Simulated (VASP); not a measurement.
# BP in VASP: a series of runs

Runs on BP. Level: PBE+D3(BJ). Tasks: single point.

Program: VASP 6.6.1. These are calculated values, not measurements. Logs are shortened: lines on timing, memory, paths and dates and some standing lists are left out, and cuts for length are marked.

**1. The cell of the first run**

The cell holds a slab with vacuum, 4 atoms: a = 3.206 Å, b = 3.206 Å, c = 17.500 Å, α = 90.00°, β = 90.00°, γ = 120.00°.

**2. Single point, PBE+D3(BJ) (layers slid over each other)**

INCAR reads:

```
SYSTEM = BP
ALGO = Normal ; DIPOL = 0.5 0.5 0.365
EDIFF = 1E-6 ; ENCUT = 420
GGA = PE ; GGA_COMPAT = .False.
IDIPOL = 3 ; ISIF = 2
ISMEAR = 0 ; IVDW = 12
LASPH = .True. ; LCHARG = .False.
LDIPOL = .True. ; LREAL = .False.
LWAVE = .False. ; NBANDS = 16
NELM = 120 ; NELMDL = -8
PREC = Accurate ; SIGMA = 0.05
```

KPOINTS reads:

```
k-points
0
Gamma
  9 9 1
  0 0 0
```

POSCAR reads:

```
BP
1.0
    3.2059829824      0.0000000000      0.0000000000
   -1.6029914912      2.7764627069      0.0000000000
    0.0000000000      0.0000000000     17.5000000000
B P
2 2
Direct
    0.3333333333      0.6666666667      0.2571428571
    0.5555555556      0.4444444444      0.4731428571
    0.6666666667      0.3333333333      0.2571428571
    0.8888888889      0.1111111111      0.4731428571
```

Potentials or basis: VASP PAW PBE potentials, release 64 (B, P).

Command:

```console
> cat potpaw_PBE.64/B/POTCAR potpaw_PBE.64/P/POTCAR > POTCAR
> mpirun -np 1 vasp_std > vasp.out
```

OUTCAR:

```text
SYSTEM = BP
   EDIFF = 1E-6
   ENCUT = 420
   GGA = PE
   ISIF = 2
   ISMEAR = 0
   IVDW = 12
   LASPH = .True.
   LREAL = .False.
   NELM = 120
   NELMDL = -8
   PREC = Accurate
 IVDW          = 12

 ion  position               nearest neighbor table
   1  0.333  0.667  0.257-   3 1.85   3 1.85   3 1.85
   2  0.556  0.444  0.473-   4 1.85   4 1.85   4 1.85
   3  0.667  0.333  0.257-   1 1.85   1 1.85   1 1.85
   4  0.889  0.111  0.473-   2 1.85   2 1.85   2 1.85

  LATTYP: Found a hexagonal cell.
 ALAT       =     3.2059829824
 C/A-ratio  =     5.4585442581

  Lattice vectors:

 A1 = (   3.2059829824,   0.0000000000,   0.0000000000)
 A2 = (  -1.6029914912,   2.7764627069,   0.0000000000)
 A3 = (   0.0000000000,   0.0000000000,  17.5000000000)

Analysis of symmetry for initial positions (statically):
=====================================================================
 Subroutine PRICEL returns:
 Original cell was already a primitive cell.

 Routine SETGRP: Setting up the symmetry group for a
 hexagonal supercell.

 Subroutine GETGRP returns: Found  2 space group operations
 (whereof  2 operations were pure point group operations)
 out of a pool of 24 trial point group operations.

The static configuration has the point symmetry C_1h.

Analysis of symmetry for dynamics (positions and initial velocities):
=====================================================================
 Subroutine PRICEL returns:
 Original cell was already a primitive cell.

 Routine SETGRP: Setting up the symmetry group for a
 hexagonal supercell.

 Subroutine GETGRP returns: Found  2 space group operations
 (whereof  2 operations were pure point group operations)
 out of a pool of 24 trial point group operations.

The dynamic configuration has the point symmetry C_1h.

 Subroutine INISYM returns: Found  2 space group operations
 (whereof  2 operations are pure point group operations),
 and found     1 'primitive' translations

----------------------------------------------------------------------------------------

                                     Primitive cell

  volume of cell :     155.7726

  direct lattice vectors                    reciprocal lattice vectors
     3.205982982  0.000000000  0.000000000     0.311916815  0.180085257  0.000000000
[... 90 lines left out ...]
   LREAL  =      F    real-space projection
[... 7 lines left out ...]
   TEBEG  =    0.0;   TEEND  =   0.0 temperature during run
   PSTRESS=    0.0 pullay stress
   NELECT =      16.0000    total number of electrons
   NUPDOWN=      -1.0000    fix difference up-down
   EMIN   =  10.00;   EMAX   =-10.00  energy-range for DOS
   EFERMI =   0.00;   METHOD = LEGACY
   ISMEAR =     0;   SIGMA  =   0.05  broadening in eV -4-tet -1-fermi 0-gaus
   EFERMI_NEDOS =   21; number of points for ismear=-14 and -15
   IALGO  =     38    algorithm
   IMIX   =      4    mixing-type and parameters
     AMIX     =   0.40;   BMIX     =  1.00
     AMIX_MAG =   1.60;   BMIX_MAG =  1.00
  volume/ion in A,a.u.               =      38.94       262.80
  Fermi-wavevector in a.u.,A,eV,Ry     =   0.766686  1.448827  7.997615  0.587808
  Thomas-Fermi vector in A             =   1.867079
   LORBIT       =      0    0 simple, 1 ext, 2 COOP (PROOUT), +10 PAW based schemes
   GGA     = PE    functional components
   LHFCALC =     F    Hartree Fock is set to
   AEXX    =    0.0000 exact exchange contribution
   IVDW    =    12    specifies the selected vdW correction
   LEPSILON=     F    determine dielectric tensor
   LRPA    =     F    only Hartree local field effects (RPA)
 non-spin polarized calculation
 Gauss-broadening in eV      SIGMA  =   0.05
  energy-cutoff  :      420.00
  volume of cell :      155.77
 maximum number of plane-waves:      3119
 NGX is ok and might be reduce to    24
   NGX = 11   NGY = 11   NGZ = 59

 dipolmoment           0.000000      0.000000     -0.000003 electrons x Angstroem

 number of electron      16.0000001 magnetization

 dipolmoment           0.000000      0.000000      0.005047 electrons x Angstroem

 Free energy of the ion-electron system (eV)
  ---------------------------------------------------
  ext. energy  EPLUGINS =         0.00000000
  ---------------------------------------------------
  free energy    TOTEN  =       -24.31841934 eV

  energy without entropy =      -24.31841934  energy(sigma->0) =      -24.31841934

 E-fermi :  -1.0742     XC(G=0):  -4.3812

 val. band max:       -1.3467816696   @ k =   0.3333   0.3333   0.0000
 cond. band min:      -0.6885382350   @ k =   0.3333   0.3333   0.0000
 fundamental gap:      0.6582434346
 Fermi energy:        -1.0741800473

 k-point     1 :       0.0000    0.0000    0.0000
  band No.  band energies     occupation
      1     -15.2582      2.00000
      2     -15.0721      2.00000
      3      -6.1423      2.00000
      4      -5.0805      2.00000
      5      -3.1465      2.00000
      6      -3.1428      2.00000
[... 433 lines left out ...]
      3      -9.2871      2.00000
      4      -9.1767      2.00000
      5      -7.0771      2.00000
      6      -6.9498      2.00000
[... 8 lines left out ...]
     15       6.3895      0.00000
     16       6.9392      0.00000

 [... further k-points ...]

------------------------ aborting loop because EDIFF is reached ----------------------------------------

 vacuum level on the upper side and lower side of the slab       (xc-potential included)        -0.094        -0.190

 Edisp (eV)   -0.68897

 E8    (eV) :    -0.2591

  FORCE on cell =-STRESS in cart. coord.  units (eV):
  Direction    XX          YY          ZZ          XY          YZ          ZX
  --------------------------------------------------------------------------------------
  -------------------------------------------------------------------------------------
  Total      -0.28803    -0.32400    -0.15493    -0.03115    -0.07073     0.12250
  in kB      -2.96248    -3.33247    -1.59353    -0.32042    -0.72744     1.25997
  external pressure =       -2.63 kB  Pullay stress =        0.00 kB

 VOLUME and BASIS-vectors are now :
 -----------------------------------------------------------------------------
  energy-cutoff  :      420.00
  volume of cell :      155.77
      direct lattice vectors                 reciprocal lattice vectors
     3.205982982  0.000000000  0.000000000     0.311916815  0.180085257  0.000000000
    -1.602991491  2.776462707  0.000000000     0.000000000  0.360170514  0.000000000
     0.000000000  0.000000000 17.500000000     0.000000000  0.000000000  0.057142857

 POSITION                                       TOTAL-FORCE (eV/Angst)
 -----------------------------------------------------------------------------------
     -0.00000      1.85098      4.50000         0.026998     -0.015587     -0.010781
      1.06866      1.23398      8.28000        -0.027733      0.016012     -0.019337
      1.60299      0.92549      4.50000        -0.059399      0.034294      0.047254
      2.67165      0.30850      8.28000         0.060134     -0.034719     -0.017136
 -----------------------------------------------------------------------------------
    total drift:                                0.000002     -0.000001     -0.000220

  FREE ENERGIE OF THE ION-ELECTRON SYSTEM (eV)
  ---------------------------------------------------
  free  energy   TOTEN  =       -25.0073890709 eV

  energy  without entropy=      -25.0073890709  energy(sigma->0) =      -25.00738907

 vacuum level on the upper side and lower side of the slab         3.633         3.536
```

OSZICAR:

```text
N       E                     dE             d eps       ncg     rms          rms(c)
DAV:   1     0.711859576562E+02    0.71186E+02   -0.49408E+03   800   0.638E+02
DAV:   2    -0.191098467116E+02   -0.90296E+02   -0.80852E+02  1112   0.139E+02
DAV:   3    -0.258730714045E+02   -0.67632E+01   -0.66859E+01  1080   0.429E+01
[... 16 lines left out ...]
DAV:  20    -0.243183757313E+02   -0.66882E-04   -0.41887E-06  1096   0.940E-03    0.193E-02
DAV:  21    -0.243184051959E+02   -0.29465E-04   -0.30517E-06  1008   0.735E-03    0.307E-03
DAV:  22    -0.243184146735E+02   -0.94776E-05   -0.57646E-07   920   0.304E-03    0.973E-04
DAV:  23    -0.243184184232E+02   -0.37498E-05   -0.21744E-07   744   0.145E-03    0.592E-04
DAV:  24    -0.243184193374E+02   -0.91418E-06   -0.50601E-08   816   0.797E-04
   1 F= -.25007389E+02 E0= -.25007389E+02  d E =-.858391E-16
```

Wall time 77 s (1 thread of Intel Xeon (Emerald Rapids), shared host); peak memory 0.26 GiB.

What came out:

| Item | Value |
| --- | --- |
| Free energy | -25.0074 eV |
| Largest force | 0.083 eV/Å |
| Band gap on the k mesh | 0.66 eV |
| Dispersion energy per atom | -0.172 eV |

Forces on the atoms (eV/Å):
```
B    0.027 -0.016 -0.011
B   -0.028  0.016 -0.019
P   -0.059  0.034  0.047
P    0.060 -0.035 -0.017
```

Caveat: the cell differs from its parent crystal (layers slid over each other); semilocal functionals underestimate gaps, and a narrow one can read as zero.

**3. Single point, PBE+D3(BJ) (layers slid over each other)**

INCAR reads:

```
PREC = Accurate
ENCUT = 420
EDIFF = 1E-6
ISMEAR = 0
SIGMA = 0.05
LREAL = False
LASPH = True
NELM = 120
ALGO = Normal
ISIF = 2
LWAVE = False
LCHARG = False
LDIPOL = True
IDIPOL = 3
DIPOL = 0.5 0.5 0.394
GGA = PE
IVDW = 12
NBANDS = 16
GGA_COMPAT = False
NELMDL = -8
```

KPOINTS reads:

```
Automatic mesh
0
Gamma
  9 9 1
```

POSCAR reads:

```
BP
1.0
    3.2059829824      0.0000000000      0.0000000000
   -1.6029914912      2.7764627069      0.0000000000
    0.0000000000      0.0000000000     17.5000000000
B P
2 2
Direct
    0.3333333333      0.6666666667      0.2571428571
    0.5555555556      0.4444444444      0.5302857143
    0.6666666667      0.3333333333      0.2571428571
    0.8888888889      0.1111111111      0.5302857143
```

Potentials or basis: VASP PAW PBE potentials, release 64 (B, P).

Command:

```console
> cat potpaw_PBE.64/B/POTCAR potpaw_PBE.64/P/POTCAR > POTCAR
> mpirun -np 1 vasp_std > vasp.out
```

Wall time 2.1 min (1 thread of Intel Xeon 8481C, shared host); peak memory 0.26 GiB.

It converged, with:

```yaml
Free_energy: -24.9374 eV
Largest_force: 0.045 eV/Å
Band_gap_on_the_k_mesh: 0.82 eV
Dispersion_energy_per_atom: -0.148 eV
```

Forces on the atoms (eV/Å):
```
B    0.002 -0.001  0.017
B   -0.002  0.001 -0.019
P   -0.004  0.002  0.045
P    0.004 -0.002 -0.043
```

Levels at points of the mesh, in eV from the valence-band top:
```tsv
k point	band 5	band 6	band 7	band 8	band 9	band 10	band 11	band 12
(0.00, 0.00, 0.00)	-1.69	-1.69	-1.67	-1.67	3.50	4.37	4.64	4.64
```

Caveat: the cell differs from its parent crystal (layers slid over each other).

(Part 1 of 2 ends here.)
